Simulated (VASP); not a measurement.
# ZnSe in VASP: further runs, part 2 of 2

VASP 6.6.1. The steps go on from the part before.

## (3) G0W0 quasiparticle levels, PBE

This run uses another cell than the first one, of 22.27 Å³/atom.

File POSCAR:

```
ZnSe
1.0
    0.0000000000      2.8324206844      2.7757722707
    2.8324206844      0.0000000000      2.7757722707
    2.8324206844      2.8324206844      0.0000000000
Zn Se
1 1
Direct
    0.0000000000      0.0000000000      0.0000000000
    0.2500000000      0.2500000000      0.2500000000
```

File INCAR.step1:

```
SYSTEM = ZnSe
PREC = Accurate ; ENCUT = 500
EDIFF = 1E-8 ; ISMEAR = 0
SIGMA = 0.01 ; LREAL = .FALSE.
LASPH = .TRUE. ; NELM = 60
ALGO = Normal ; LWAVE = .TRUE.
LCHARG = .FALSE. ; GGA = PE
```

File INCAR.step2:

```
SYSTEM = ZnSe
PREC = Accurate ; ENCUT = 500
EDIFF = 1E-8 ; ISMEAR = 0
SIGMA = 0.01 ; LREAL = .FALSE.
LASPH = .TRUE. ; NELM = 1
ALGO = Exact ; LWAVE = .TRUE.
LCHARG = .FALSE. ; GGA = PE
NBANDS = 194 ; LOPTICS = .TRUE.
ISTART = 1
```

File INCAR.step3:

```
SYSTEM = ZnSe
PREC = Accurate ; ENCUT = 500
EDIFF = 1E-8 ; ISMEAR = 0
SIGMA = 0.01 ; LREAL = .FALSE.
LASPH = .TRUE. ; ALGO = EVGW0
LWAVE = .FALSE. ; LCHARG = .FALSE.
GGA = PE ; NELMGW = 1
NBANDS = 194 ; ENCUTGW = 150.0
NOMEGA = 96 ; PRECFOCK = Fast
ISTART = 1 ; NBANDSGW = 17
OMEGAMAX = 30
```

File KPOINTS:

```
Automatic mesh
0
G
  4 4 4
  0 0 0
```

Potentials or basis: VASP PAW PBE potentials, release 64 (Zn_GW, Se_GW).

The run is started by

```sh
cat potpaw_PBE.64/Zn_GW/POTCAR potpaw_PBE.64/Se_GW/POTCAR > POTCAR
cp INCAR.step1 INCAR
mpirun -np 1 vasp_std > vasp.out
cp INCAR.step2 INCAR
mpirun -np 1 vasp_std > vasp.out
cp INCAR.step3 INCAR
mpirun -np 1 vasp_std > vasp.out
```

OUTCAR:

```text
SYSTEM = ZnSe
   PREC = Accurate
   ENCUT = 500
   EDIFF = 1E-8
   ISMEAR = 0
   LREAL = .FALSE.
   LASPH = .TRUE.
   GGA = PE
   NELMGW = 1
   ENCUTGW = 150.0
   PRECFOCK = Fast
   ISTART = 1

 ion  position               nearest neighbor table
   1  0.000  0.000  0.000-   2 2.44   2 2.44   2 2.44   2 2.44
   2  0.250  0.250  0.250-   1 2.44   1 2.44   1 2.44   1 2.44

  LATTYP: Found a body centered tetragonal cell.
 ALAT       =     4.0056477462
 C/A-ratio  =     1.3859292911

  Lattice vectors:

 A1 = (   0.0000000000,  -2.8324206844,  -2.7757722707)
 A2 = (   0.0000000000,   2.8324206844,  -2.7757722707)
 A3 = (   2.8324206844,   0.0000000000,   2.7757722707)

Analysis of symmetry for initial positions (statically):
=====================================================================
 Subroutine PRICEL returns:
 Original cell was already a primitive cell.

 Routine SETGRP: Setting up the symmetry group for a
 body centered tetragonal supercell.

 Subroutine GETGRP returns: Found  8 space group operations
 (whereof  8 operations were pure point group operations)
 out of a pool of 16 trial point group operations.

The static configuration has the point symmetry D_2d.

Analysis of symmetry for dynamics (positions and initial velocities):
=====================================================================
 Subroutine PRICEL returns:
 Original cell was already a primitive cell.

 Routine SETGRP: Setting up the symmetry group for a
 body centered tetragonal supercell.

 Subroutine GETGRP returns: Found  8 space group operations
 (whereof  8 operations were pure point group operations)
 out of a pool of 16 trial point group operations.

The dynamic configuration has the point symmetry D_2d.
[... 82 lines left out ...]
   LNONCOLLINEAR =      F non collinear calculations
   LSORBIT =      F    spin-orbit coupling
   LASPH  =      T    aspherical Exc in radial PAW
   ENCUT  =  500.0 eV  36.75 Ry    6.06 a.u.   7.23  7.23  7.30*2*pi/ulx,y,z
   NELM   =     60;   NELMIN=  2; NELMDL=  0     # of ELM steps
   EDIFF  = 0.1E-07   stopping-criterion for ELM
   LREAL  =      F    real-space projection
   EDIFFG = 0.1E-06   stopping-criterion for IOM
   NSW    =      0    number of steps for IOM
   IBRION =     -1    ionic relax: 0-MD 1-quasi-New 2-CG
   NFREE  =      0    steps in history (QN), initial steepest desc. (CG)
   ISIF   =      0    stress and relaxation
   ISYM   =      3    0-nonsym 1-usesym 2-fastsym
   POTIM  = 0.5000    time-step for ionic-motion
   TEBEG  =    0.0;   TEEND  =   0.0 temperature during run
   PSTRESS=    0.0 pullay stress
   NELECT =      18.0000    total number of electrons
   NUPDOWN=      -1.0000    fix difference up-down
   EMIN   =  10.00;   EMAX   =-10.00  energy-range for DOS
   EFERMI =   0.00;   METHOD = LEGACY
   ISMEAR =     0;   SIGMA  =   0.01  broadening in eV -4-tet -1-fermi 0-gaus
   EFERMI_NEDOS =   21; number of points for ismear=-14 and -15
   IALGO  =     38    algorithm
   IMIX   =      4    mixing-type and parameters
     AMIX     =   0.40;   BMIX     =  1.00
     AMIX_MAG =   1.60;   BMIX_MAG =  1.00
  volume/ion in A,a.u.               =      22.27       150.28
  Fermi-wavevector in a.u.,A,eV,Ry     =   1.210382  2.287291 19.932878  1.465025
  Thomas-Fermi vector in A             =   2.345931
   LORBIT       =      0    0 simple, 1 ext, 2 COOP (PROOUT), +10 PAW based schemes
   GGA     = PE    functional components
   LHFCALC =     T    Hartree Fock is set to
   PRECFOCK=fast      Normal, Fast or Accurate (Low or Medium for compatibility)
   ENCUT4O =  -1.0   cutoff for four orbital integrals eV
   NKREDX  =     1    reduce k-point grid by
   NKREDY  =     1    reduce k-point grid by
   NKREDZ  =     1    reduce k-point grid by
   AEXX    =    1.0000 exact exchange contribution
   HFSCREEN=    0.0000 screening length (either q_TF or 0.3 A-1)
   HFSCREENC=   0.0000 screening length for correlation (either q_TF or 0.3 A-1)
   ENCUTFOCK=  -1.0 apply spherical cutoff to Coloumb kernel
   IVDW    =     0    specifies the selected vdW correction
   LEPSILON=     F    determine dielectric tensor
   LRPA    =     F    only Hartree local field effects (RPA)
   LRPAFORCE           =     F    calculate RPA forces
   ENCUTGW             = 150.0    cutoff for response function in eV
   ENCUTGWSOFT         = 120.0    soft cutoff for Coulomb kernel in GW response function in eV
   ENCUTLF             =  -1.0    cutoff for local field effects
   NELMGW              =     1    number of iterations in solving QP/BSE equation
   NELMHF              =     1    number of iterations in the inner HF iteration
   NKREDLFX            =     1    NKREDLFY  =   1   NKREDLFZ  =   1
 non-spin polarized calculation
 Gauss-broadening in eV      SIGMA  =   0.01
  energy-cutoff  :      500.00
  volume of cell :       44.54
 maximum number of plane-waves:      1162
 NGX is ok and might be reduce to    30
   NGX = 15   NGY = 15   NGZ = 15
 maximum number of plane-waves:       196
 NGX is ok and might be reduce to    18

 QP shifts <psi_nk| G(iteration)W_0 |psi_nk>: iteration 1
 for sc-GW calculations column KS-energies equals QP-energies in previous step
 and V_xc(KS)=  KS-energies - (<T + V_ion + V_H > + <T+V_H+V_ion>^1  + <V_x>^1)

 k-point   1 :       0.0000    0.0000    0.0000
  band No.  KS-energies  QP-energies   sigma(KS)   V_xc(KS)     V^pw_x(r,r')   Z            occupation Imag(sigma)

      1     -10.5087     -11.0935     -13.2147     -12.3212     -19.8868       0.6545       2.0000       1.1163
      2      -3.7680      -5.3634     -22.0281     -19.6511     -30.8000       0.6711       2.0000       0.2139
      3      -3.7680      -5.3634     -22.0281     -19.6511     -30.8000       0.6711       2.0000       0.2139
      4      -3.7586      -5.3545     -22.0462     -19.6697     -30.8324       0.6715       2.0000       0.2149
      5      -3.3801      -5.0554     -22.9656     -20.4857     -32.0347       0.6756       2.0000       0.1923
      6      -3.3764      -5.0595     -22.9879     -20.5041     -32.0606       0.6777       2.0000       0.1919
[... 248 lines left out ...]
      3      -3.5385      -5.1824     -22.6823     -20.2467     -31.7055       0.6749       2.0000       0.2085
      4      -3.4088      -5.0641     -22.7439     -20.2938     -31.7358       0.6756       2.0000       0.1991
      5      -3.4088      -5.0641     -22.7439     -20.2938     -31.7358       0.6756       2.0000       0.1991
      6      -3.0641      -4.7079     -22.9813     -20.5653     -31.9724       0.6804       2.0000       0.2055
[... 9 lines left out ...]
     16      16.9788      16.9902      -9.2514      -9.2664      -3.4780       0.7572       0.0000      -0.5871
     17      17.3896      17.6721      -9.9731     -10.3490      -3.9672       0.7515       0.0000      -0.5845
```

OUTCAR.step1:

```text
SYSTEM = ZnSe
   PREC = Accurate
   ENCUT = 500
   EDIFF = 1E-8
   ISMEAR = 0
   LREAL = .FALSE.
   LASPH = .TRUE.
[... 416 lines left out ...]
      0.00000      0.00000      0.00000        -0.000000      0.000000      0.000000
      1.41621      1.41621      1.38789         0.000000     -0.000000     -0.000000
 -----------------------------------------------------------------------------------
    total drift:                                0.000000      0.000000      0.000000

  FREE ENERGIE OF THE ION-ELECTRON SYSTEM (eV)
  ---------------------------------------------------
  free  energy   TOTEN  =        -5.9388008928 eV

  energy  without entropy=       -5.9388008928  energy(sigma->0) =       -5.93880089
```

OUTCAR.step2:

```text
SYSTEM = ZnSe
   PREC = Accurate
   ENCUT = 500
   EDIFF = 1E-8
[... 856 lines left out ...]
  --------------------------------------------------------------------------------------------------------------
     0.00000    13.73908    13.73908    13.53246     0.00000     0.00000     0.00000
     1.95957     6.93221     6.93221     7.14316     0.00000     0.00000     0.00000
     3.91915     0.86351     0.86351     2.32405     0.00000    -0.00000    -0.00000
     5.87872   -11.59835   -11.59835   -11.01912    -0.00000    -0.00000    -0.00000
     7.83829    -1.03439    -1.03439    -0.94097     0.00000    -0.00000    -0.00000
     9.79786    -0.34048    -0.34048     1.15943     0.00000    -0.00000    -0.00000
[... 92 lines left out ...]
   192.03815     0.98665     0.98665     0.98665    -0.00000    -0.00000    -0.00000
   193.99772     0.98695     0.98695     0.98695    -0.00000    -0.00000    -0.00000
```

Wall time 7.1 min (1 thread of Intel Xeon 8259CL, shared host); peak memory 0.59 GiB.

What came out:

```
Quasiparticle gap                                   : 2.46 eV
Least direct quasiparticle gap                      : 2.46 eV
Band gap of the starting levels on the mesh         : 1.30 eV
Least direct gap of the starting levels on the mesh : 1.30 eV
```

Caveat: the k points lie up to 0.48 Å⁻¹ apart; bands, screening cutoff and mesh are small and nothing is extrapolated, so the quasiparticle values aren't converged.
